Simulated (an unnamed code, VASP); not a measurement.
# InSb in VASP and in the unnamed code

```
In Sb
1.0
     0.02049    3.29071    3.27022
     3.29071    0.02049    3.27022
     3.31120    3.31120    0.00000
In Sb
1 1
Direct
  0.00101 0.00101 0.99899
  0.24899 0.24899 0.25101
```

Change from the starting cell: strained cell.

Alike in both runs: functional r2SCAN; k mesh 10 × 10 × 10; occupations gaussian, width 0.1 eV; no spin polarisation.

The unnamed code relaxed the structure, and its values are those at the end. VASP's run is a single point on that final structure, the one shown.

|  | VASP | unnamed code |
| --- | --- | --- |
| version | VASP 6.6.1 | unnamed code |
| potentials or method | VASP PAW PBE potentials, release 64 (In_d, Sb), cutoff 550 eV | scalar-relativistic, plane waves, PAW |
| valence electrons in the cell | 18 | 28 |

|  | VASP | unnamed code | unnamed code less VASP |
| --- | --- | --- | --- |
| gap on the k mesh at the Fermi level (eV) | none | none | - |
| pressure (GPa) | -0.2 | -0.2 | +0.04 |

VASP's potentials were made for PBE, not for r2SCAN. A gap of «none» marks a metal or a gap that the smearing closes. With one functional, cell and mesh, what is left measures potentials, basis and numerics. VASP's potentials hold 18 valence electrons a cell and the unnamed code's 28, so a difference there can come from the potentials and not from the codes. The unnamed code's warnings: stress scf threshold loose.

Spin-orbit coupling is off throughout.

Time and hardware:

|  | VASP | unnamed code |
| --- | --- | --- |
| wall time | not given | 66 s |
| run on | 1 core | 4 threads |
| processor | virtual AMD Turin | Arm Neoverse V1 |
| launch command | `mpirun -np 1 vasp_std > vasp.out` | `dft run input.yaml --threads 4 --pin off --max-ram 10240MiB --backend cpu --events-out ev --progress --plain --runs-dir out` |

Each time is that of a single run on a host shared with other jobs, which can slow it. The unnamed code's time covers its whole relaxation, of 4 steps. The unnamed code was a development build.
